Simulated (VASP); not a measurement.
# ZnS (P6_3mc) in VASP: further runs

The runs below take ZnS through single point, with r2SCAN.

Everything below comes from runs of VASP 6.6.1. Logs are shortened: lines on timing, memory, paths and dates and some standing lists are left out, and cuts for length are marked.

### 1 The cell of the first run

The structure is hexagonal, space group P6_3mc (No. 186). Conventional cell: a = 3.659 Å, b = 3.659 Å, c = 6.483 Å, α = 90.00°, β = 90.00°, γ = 120.00°. Within 3.0 Å of Zn (site symmetry 3m) lie 4 S at 2.24 to 2.50 Å. Within 3.0 Å of S (site symmetry 3m) lie 4 Zn at 2.24 to 2.50 Å.

### 2 Single point, r2SCAN (strain -0.040 along x and y, +0.040 along z)

Input file POSCAR:

```
ZnS
1.0
    3.6585588303      0.0000000000      0.0000000000
   -1.8292794152      3.1684048883      0.0000000000
    0.0000000000      0.0000000000      6.4833600000
Zn S
2 2
Direct
    0.3333333333      0.6666666667      0.0000000000
    0.6666666667      0.3333333333      0.5000000000
    0.3333333333      0.6666666667      0.3850000000
    0.6666666667      0.3333333333      0.8850000000
```

Input file INCAR.step1:

```
SYSTEM = ZnS
PREC     = Accurate       ! precision mode
ENCUT    = 550            ! plane-wave cutoff, eV
ISMEAR   = 0              ! smearing method
SIGMA    = 0.05           ! smearing width, eV
LREAL    = .FALSE.        ! projectors in reciprocal space
LASPH    = .TRUE.         ! aspherical terms in the spheres
NELM     = 120            ! most SCF steps
NBANDS   = 26             ! bands
GGA      = PE             ! functional
ALGO     = Normal         ! electronic algorithm
EDIFF    = 1E-5           ! SCF threshold, eV
LWAVE    = .TRUE.         ! write WAVECAR
LCHARG   = .FALSE.        ! write CHGCAR
GGA_COMPAT= .FALSE.
```

Input file INCAR.step2:

```
SYSTEM = ZnS
PREC     = Accurate       ! precision mode
ENCUT    = 550            ! plane-wave cutoff, eV
EDIFF    = 1E-6           ! SCF threshold, eV
ISMEAR   = 0              ! smearing method
SIGMA    = 0.05           ! smearing width, eV
LREAL    = .FALSE.        ! projectors in reciprocal space
LASPH    = .TRUE.         ! aspherical terms in the spheres
NELM     = 120            ! most SCF steps
ALGO     = Normal         ! electronic algorithm
ISIF     = 2              ! what is computed and relaxed
LWAVE    = .FALSE.        ! write WAVECAR
LCHARG   = .FALSE.        ! write CHGCAR
METAGGA  = R2SCAN         ! meta-GGA
LMIXTAU  = .TRUE.       
NBANDS   = 26             ! bands
ISTART   = 1            
GGA_COMPAT= .FALSE.
```

Input file KPOINTS:

```
Automatic mesh
0
G
  6 6 4
  0 0 0
```

Potentials or basis: VASP PAW PBE potentials, release 64 (Zn, S).

On the command line:

```sh
$ cat potpaw_PBE.64/Zn/POTCAR potpaw_PBE.64/S/POTCAR > POTCAR
$ cp INCAR.step1 INCAR
$ mpirun -np 1 vasp_std > vasp.out
$ cp INCAR.step2 INCAR
$ mpirun -np 1 vasp_std > vasp.out
```

OUTCAR:

```text
SYSTEM = ZnS
   PREC = Accurate
   ENCUT = 550
   EDIFF = 1E-6
   ISMEAR = 0
   LREAL = .FALSE.
   LASPH = .TRUE.
   NELM = 120
   ISIF = 2
   METAGGA = R2SCAN
   ISTART = 1

 ion  position               nearest neighbor table
   1  0.333  0.667  0.000-   4 2.24   4 2.24   4 2.24   3 2.50
   2  0.667  0.333  0.500-   3 2.24   3 2.24   3 2.24   4 2.50
   3  0.333  0.667  0.385-   2 2.24   2 2.24   2 2.24   1 2.50
   4  0.667  0.333  0.885-   1 2.24   1 2.24   1 2.24   2 2.50

  LATTYP: Found a hexagonal cell.
 ALAT       =     3.6585588303
 C/A-ratio  =     1.7721076251

  Lattice vectors:

 A1 = (   3.6585588303,   0.0000000000,   0.0000000000)
 A2 = (  -1.8292794152,   3.1684048883,   0.0000000000)
 A3 = (   0.0000000000,   0.0000000000,   6.4833600000)

Analysis of symmetry for initial positions (statically):
=====================================================================
 Subroutine PRICEL returns:
 Original cell was already a primitive cell.

 Routine SETGRP: Setting up the symmetry group for a
 hexagonal supercell.

 Subroutine GETGRP returns: Found 12 space group operations
 (whereof  6 operations were pure point group operations)
 out of a pool of 24 trial point group operations.

The static configuration has the point symmetry C_3v.
 The point group associated with its full space group is C_6v.

Analysis of symmetry for dynamics (positions and initial velocities):
=====================================================================
 Subroutine PRICEL returns:
 Original cell was already a primitive cell.

 Routine SETGRP: Setting up the symmetry group for a
 hexagonal supercell.

 Subroutine GETGRP returns: Found 12 space group operations
 (whereof  6 operations were pure point group operations)
 out of a pool of 24 trial point group operations.

The dynamic configuration has the point symmetry C_3v.
 The point group associated with its full space group is C_6v.

 Subroutine INISYM returns: Found 12 space group operations
 (whereof  6 operations are pure point group operations),
 and found     1 'primitive' translations

----------------------------------------------------------------------------------------

                                     Primitive cell

  volume of cell :      75.1538

  direct lattice vectors                    reciprocal lattice vectors
     3.658558830  0.000000000  0.000000000     0.273331671  0.157808114  0.000000000
    -1.829279415  3.168404888  0.000000000     0.000000000  0.315616228  0.000000000
     0.000000000  0.000000000  6.483360000     0.000000000  0.000000000  0.154241011

  length of vectors
     3.658558830  3.658558830  6.483360000     0.315616228  0.315616228  0.154241011

  position of ions in fractional coordinates (direct lattice)
     0.333333333  0.666666667  0.000000000
     0.666666667  0.333333333  0.500000000
     0.333333333  0.666666667  0.385000000
     0.666666667  0.333333333  0.885000000

  ion indices of the primitive-cell ions
   primitive index   ion index
                 1           1
                 2           2
                 3           3
                 4           4

----------------------------------------------------------------------------------------

 KPOINTS: Automatic mesh

Automatic generation of k-mesh.
 Grid dimensions read from file:
 generate k-points for:    6    6    4

 Generating k-lattice:

  Cartesian coordinates                     Fractional coordinates (reciprocal lattice)
     0.045555279  0.026301352  0.000000000     0.166666667 -0.000000000  0.000000000
     0.000000000  0.052602705  0.000000000     0.000000000  0.166666667  0.000000000
     0.000000000  0.000000000  0.038560253     0.000000000  0.000000000  0.250000000

  Length of vectors
     0.052602705  0.052602705  0.038560253

  Shift w.r.t. Gamma in fractional coordinates (k-lattice)
     0.000000000  0.000000000  0.000000000

 Subroutine IBZKPT returns following result:
 ===========================================

 Found     21 irreducible k-points:

 Following reciprocal coordinates:
            Coordinates               Weight
  0.000000  0.000000  0.000000      1.000000
  0.166667  0.000000  0.000000      6.000000
  0.333333 -0.000000  0.000000      6.000000
  0.500000  0.000000  0.000000      3.000000
  0.166667  0.166667  0.000000      6.000000
  0.333333  0.166667  0.000000     12.000000
[... 13 lines left out ...]
  0.333333  0.166667  0.500000     12.000000
  0.333333  0.333333  0.500000      2.000000
   k-points           NKPTS =     21   k-points in BZ     NKDIM =     21   number of bands    NBANDS=     26
   number of dos      NEDOS =    301   number of ions     NIONS =      4
   total plane-waves  NPLWV =  39200
   dimension x,y,z NGX =    28 NGY =   28 NGZ =   50
   dimension x,y,z NGXF=    56 NGYF=   56 NGZF=  100
   ions per type =               2   2
   NGX,Y,Z   is equivalent  to a cutoff of  12.72, 12.72, 12.82 a.u.
[... 64 lines left out ...]
 fundamental gap:      2.7412435768
 Fermi energy:         2.7031350812

 k-point     1 :       0.0000    0.0000    0.0000
  band No.  band energies     occupation
      1     -11.7928      2.00000
      2     -10.9779      2.00000
      3      -4.4997      2.00000
      4      -4.4996      2.00000
      5      -4.4423      2.00000
      6      -4.4423      2.00000
[... 18 lines left out ...]
     25      10.5913      0.00000
     26      11.8970      0.00000

 k-point     2 :       0.1667    0.0000    0.0000
  band No.  band energies     occupation
      1     -11.5706      2.00000
      2     -10.8240      2.00000
      3      -4.5175      2.00000
      4      -4.4442      2.00000
      5      -4.4279      2.00000
      6      -4.3745      2.00000
[... 18 lines left out ...]
     25      11.0202      0.00000
     26      11.5543      0.00000

 k-point     3 :       0.3333   -0.0000    0.0000
  band No.  band energies     occupation
      1     -11.0401      2.00000
      2     -10.5156      2.00000
      3      -4.4983      2.00000
      4      -4.3700      2.00000
      5      -4.3459      2.00000
      6      -4.2316      2.00000
[... 18 lines left out ...]
     25      11.6960      0.00000
     26      13.2808      0.00000

 k-point     4 :       0.5000    0.0000    0.0000
  band No.  band energies     occupation
      1     -10.6828      2.00000
      2     -10.3979      2.00000
      3      -4.4404      2.00000
      4      -4.3077      2.00000
      5      -4.2772      2.00000
      6      -4.1595      2.00000
[... 18 lines left out ...]
     25      11.7306      0.00000
     26      14.4888      0.00000

 k-point     5 :       0.1667    0.1667    0.0000
  band No.  band energies     occupation
      1     -11.1898      2.00000
      2     -10.5908      2.00000
      3      -4.4733      2.00000
      4      -4.4054      2.00000
      5      -4.3398      2.00000
      6      -4.2990      2.00000
[... 18 lines left out ...]
     25      11.2827      0.00000
     26      11.6506      0.00000

 k-point     6 :       0.3333    0.1667    0.0000
  band No.  band energies     occupation
      1     -10.7007      2.00000
      2     -10.3930      2.00000
      3      -4.4065      2.00000
      4      -4.2810      2.00000
      5      -4.2026      2.00000
      6      -4.1566      2.00000
[... 340 lines left out ...]
 k-point    18 :       0.5000    0.0000    0.5000
  band No.  band energies     occupation
      1     -10.5358      2.00000
      2     -10.5358      2.00000
      3      -4.4280      2.00000
      4      -4.4280      2.00000
      5      -4.2346      2.00000
      6      -4.2346      2.00000
[... 18 lines left out ...]
     25      12.1555      0.00000
     26      12.1555      0.00000

 k-point    19 :       0.1667    0.1667    0.5000
  band No.  band energies     occupation
      1     -10.9033      2.00000
      2     -10.9033      2.00000
      3      -4.4513      2.00000
      4      -4.4513      2.00000
      5      -4.3369      2.00000
      6      -4.3369      2.00000
[... 18 lines left out ...]
     25      11.5123      0.00000
     26      11.5123      0.00000

 k-point    20 :       0.3333    0.1667    0.5000
  band No.  band energies     occupation
      1     -10.5433      2.00000
      2     -10.5433      2.00000
      3      -4.3544      2.00000
      4      -4.3544      2.00000
      5      -4.2228      2.00000
      6      -4.2228      2.00000
[... 18 lines left out ...]
     25      12.4960      0.00000
     26      12.4960      0.00000

 k-point    21 :       0.3333    0.3333    0.5000
  band No.  band energies     occupation
      1     -10.4192      2.00000
      2     -10.4192      2.00000
      3      -4.2854      2.00000
      4      -4.2854      2.00000
      5      -4.1509      2.00000
      6      -4.1509      2.00000
[... 18 lines left out ...]
     25      12.8171      0.00000
     26      12.8171      0.00000

------------------------ aborting loop because EDIFF is reached ----------------------------------------

  FORCE on cell =-STRESS in cart. coord.  units (eV):
  Direction    XX          YY          ZZ          XY          YZ          ZX
  --------------------------------------------------------------------------------------
  -------------------------------------------------------------------------------------
  Total        4.7276733      4.7276733     -1.7997480     -0.0000000      0.0000000      0.0000000
  in kB      100.7876197    100.7876197    -38.3682003     -0.0000000      0.0000000      0.0000000
  external PRESSURE =      54.4023464 kB  Pullay stress =       0.0000000 kB

 VOLUME and BASIS-vectors are now :
 -----------------------------------------------------------------------------
  energy-cutoff  :      550.00
  volume of cell :       75.15
      direct lattice vectors                 reciprocal lattice vectors
     3.658558830  0.000000000  0.000000000     0.273331671  0.157808114  0.000000000
    -1.829279415  3.168404888  0.000000000     0.000000000  0.315616228  0.000000000
     0.000000000  0.000000000  6.483360000     0.000000000  0.000000000  0.154241011

 POSITION                                       TOTAL-FORCE (eV/Angst)
 -----------------------------------------------------------------------------------
     -0.00000      2.11227      0.00000         0.000000     -0.000000      0.757683
      1.82928      1.05613      3.24168        -0.000000      0.000000      0.757683
     -0.00000      2.11227      2.49609        -0.000000     -0.000000     -0.757683
      1.82928      1.05613      5.73777         0.000000      0.000000     -0.757683
 -----------------------------------------------------------------------------------
    total drift:                                0.000000      0.000001      0.009100

  FREE ENERGIE OF THE ION-ELECTRON SYSTEM (eV)
  ---------------------------------------------------
  free  energy   TOTEN  =       -37.4476161766 eV

  energy  without entropy=      -37.4476161766  energy(sigma->0) =      -37.44761618
```

Wall time 3 min (1 thread of Intel Xeon (Emerald Rapids), shared host); peak memory 0.22 GiB.

Results:

```yaml
Free_energy: -37.4476 eV
Pressure: 5.4 GPa
Largest_force: 0.758 eV/Å
Band_gap_on_the_k_mesh: 2.74 eV
```

Forces in eV/Å, atoms in the order of the input:
```
Zn   0.000  0.000  0.758
Zn   0.000  0.000  0.758
S    0.000  0.000 -0.758
S    0.000  0.000 -0.758
```

Stress tensor (GPa, compression positive):
```
10.08  0.00  0.00
 0.00 10.08  0.00
 0.00  0.00 -3.84
```

Levels at points of the mesh, in eV from the valence-band top:
```csv
k point,band 16,band 17,band 18,band 19,band 20,band 21
"(0.00, 0.00, 0.00)",-0.40,0.00,0.00,2.74,4.13,6.37
"(0.50, 0.00, 0.00)",-2.32,-1.81,-1.25,4.21,4.49,5.15
"(0.00, 0.00, 0.50)",-0.36,-0.36,-0.36,4.46,4.46,6.92
"(0.50, 0.00, 0.50)",-1.99,-1.82,-1.82,3.76,3.76,5.35
```

Caveat: the cell differs from its parent crystal (strain -0.040 along x and y, +0.040 along z); the stress differs along the axes, from -4 to 10 GPa; the PAW data sets were made with another functional, which shifts forces and pressure a little.

### 3 Single point, r2SCAN (strain +0.000 along x and y, -0.080 along z)

Input file POSCAR:

```
ZnS
1.0
    3.8109987816      0.0000000000      0.0000000000
   -1.9054993908      3.3004217586      0.0000000000
    0.0000000000      0.0000000000      5.7352800000
Zn S
2 2
Direct
    0.3333333333      0.6666666667      0.0000000000
    0.6666666667      0.3333333333      0.5000000000
    0.3333333333      0.6666666667      0.3850000000
    0.6666666667      0.3333333333      0.8850000000
```

Input file INCAR.step1:

```
SYSTEM = ZnS
PREC = Accurate ; ENCUT = 550
ISMEAR = 0 ; SIGMA = 0.05
LREAL = .False. ; LASPH = .True.
NELM = 120 ; NBANDS = 26
GGA = PE ; ALGO = Normal
EDIFF = 1E-5 ; LWAVE = .True.
LCHARG = .False. ; GGA_COMPAT = .False.
```

Input file INCAR.step2:

```
SYSTEM = ZnS
PREC = Accurate ; ENCUT = 550
EDIFF = 1E-6 ; ISMEAR = 0
SIGMA = 0.05 ; LREAL = .False.
LASPH = .True. ; NELM = 120
ALGO = Normal ; ISIF = 2
LWAVE = .False. ; LCHARG = .False.
METAGGA = R2SCAN ; LMIXTAU = .True.
NBANDS = 26 ; ISTART = 1
GGA_COMPAT = .False.
```

Input file KPOINTS:

```
Automatic mesh
0
Gamma
  6 6 4
  0 0 0
```

Potentials or basis: VASP PAW PBE potentials, release 64 (Zn, S).

On the command line:

```sh
$ cat potpaw_PBE.64/Zn/POTCAR potpaw_PBE.64/S/POTCAR > POTCAR
$ cp INCAR.step1 INCAR
$ mpirun -np 1 vasp_std > vasp.out
$ cp INCAR.step2 INCAR
$ mpirun -np 1 vasp_std > vasp.out
```

Run time: 3.9 min. Hardware: 1 thread of Intel Xeon (Emerald Rapids), shared host; peak memory 0.22 GiB.

It converged, with:

| Property | Result |
| --- | --- |
| Free energy | -37.4313 eV |
| Pressure | 8.4 GPa |
| Largest force | 0.472 eV/Å |
| Band gap on the k mesh | 2.85 eV |

Forces in eV/Å, atoms in the order of the input:
```
Zn   0.000  0.000 -0.472
Zn   0.000  0.000 -0.472
S    0.000  0.000  0.472
S    0.000  0.000  0.472
```

Stress tensor (GPa, compression positive):
```
 3.88  0.00  0.00
 0.00  3.88  0.00
 0.00  0.00 17.33
```

Levels at points of the mesh, in eV from the valence-band top:
```tsv
k point	band 15	band 16	band 17	band 18	band 19	band 20	band 21	band 22
(0.00, 0.00, 0.00)	-1.51	-0.22	-0.22	0.00	2.85	3.10	6.20	6.20
(0.50, 0.00, 0.00)	-3.83	-3.05	-2.00	-1.15	3.37	4.96	5.72	7.14
(0.00, 0.00, 0.50)	-0.89	-0.89	-0.89	-0.89	3.80	3.80	6.66	6.66
(0.50, 0.00, 0.50)	-2.18	-2.18	-1.62	-1.62	3.96	3.96	5.72	5.72
```

Caveat: the cell differs from its parent crystal (strain +0.000 along x and y, -0.080 along z); the stress differs along the axes, from 4 to 17 GPa; the PAW data sets were made with another functional, which shifts forces and pressure a little.

### 4 Single point, r2SCAN (strain -0.080 along x and y, -0.080 along z)

POSCAR, as its differences from that of step 3:

```diff
@@ -2,4 +2,4 @@
 1.0
-    3.8109987816      0.0000000000      0.0000000000
-   -1.9054993908      3.3004217586      0.0000000000
+    3.5061188790      0.0000000000      0.0000000000
+   -1.7530594395      3.0363880179      0.0000000000
     0.0000000000      0.0000000000      5.7352800000
```

Input file INCAR.step1:

```
  ALGO = Normal
  EDIFF = 1E-5
  ENCUT = 550
  GGA = PE
  GGA_COMPAT = False
  ISMEAR = 0
  LASPH = True
  LCHARG = False
  LREAL = False
  LWAVE = True
  NBANDS = 26
  NELM = 120
  PREC = Accurate
  SIGMA = 0.05
```

Input file INCAR.step2:

```
  ALGO = Normal
  EDIFF = 1E-6
  ENCUT = 550
  GGA_COMPAT = False
  ISIF = 2
  ISMEAR = 0
  ISTART = 1
  LASPH = True
  LCHARG = False
  LMIXTAU = True
  LREAL = False
  LWAVE = False
  METAGGA = R2SCAN
  NBANDS = 26
  NELM = 120
  PREC = Accurate
  SIGMA = 0.05
```

Input file KPOINTS:

```
k-points
0
Gamma
  6 6 4
```

On the command line:

```sh
$ cat potpaw_PBE.64/Zn/POTCAR potpaw_PBE.64/S/POTCAR > POTCAR
$ cp INCAR.step1 INCAR
$ mpirun -np 1 vasp_std > vasp.out
$ cp INCAR.step2 INCAR
$ mpirun -np 1 vasp_std > vasp.out
```

It took 3.7 min on 1 thread of Intel Xeon 8481C, shared host; peak memory 0.2 GiB.

The run converged. Its results:

- Free energy: -36.2067 eV
- Pressure: 34.3 GPa
- Largest force: 0.747 eV/Å
- Band gap on the k mesh: 3.56 eV (least direct gap 3.90 eV)

Forces on the atoms (eV/Å):
```
Zn   0.000  0.000  0.747
Zn   0.000  0.000  0.747
S    0.000  0.000 -0.747
S    0.000  0.000 -0.747
```

Stress tensor (GPa, compression positive):
```
36.86  0.00  0.00
 0.00 36.86  0.00
 0.00  0.00 29.16
```

Levels at points of the mesh, in eV from the valence-band top:
```csv
k point,band 14,band 15,band 16,band 17,band 18,band 19,band 20,band 21,band 22,band 23
"(0.00, 0.00, 0.00)",-1.29,-1.29,-0.08,0.00,0.00,3.90,4.10,6.40,6.40,6.79
"(0.50, 0.00, 0.00)",-5.49,-4.60,-3.40,-2.46,-1.49,3.56,5.17,5.31,7.27,8.94
"(0.00, 0.00, 0.50)",-3.50,-0.68,-0.68,-0.68,-0.68,4.65,4.65,6.90,6.90,6.90
"(0.50, 0.00, 0.50)",-6.30,-2.52,-2.52,-2.29,-2.29,3.87,3.87,5.25,5.25,9.78
```

Caveat: the cell differs from its parent crystal (strain -0.080 along x and y, -0.080 along z); the stress differs along the axes, from 29 to 37 GPa; the PAW data sets were made with another functional, which shifts forces and pressure a little. A k mesh can miss the band edges.

### 5 Overview

```csv
cell,gap on the mesh (eV),pressure (GPa),largest force (eV/Å)
"a = 3.659, b = 3.659, c = 6.483 Å, angles 90.0, 90.0, 120.0°, 4 atoms",2.74,5.4,0.76
"a = 3.811, b = 3.811, c = 5.735 Å, angles 90.0, 90.0, 120.0°, 4 atoms",2.85,8.4,0.47
"a = 3.506, b = 3.506, c = 5.735 Å, angles 90.0, 90.0, 120.0°, 4 atoms",3.56,34.3,0.75
```

Alike in all rows: task single point; level r2SCAN; potentials or basis VASP PAW PBE potentials, release 64 (Zn, S); no spin polarisation; k mesh 6 × 6 × 4; cutoff (eV) 550; smearing gaussian 0.05 eV.

Caveats: the PAW data sets were made with another functional, which shifts forces and pressure a little; the stress differs along the axes, from -4 to 10 GPa (at least some runs); the stress differs along the axes, from 4 to 17 GPa (at least some runs); the stress differs along the axes, from 29 to 37 GPa (at least some runs).

Absolute energies hang on the potentials; compare differences alone.
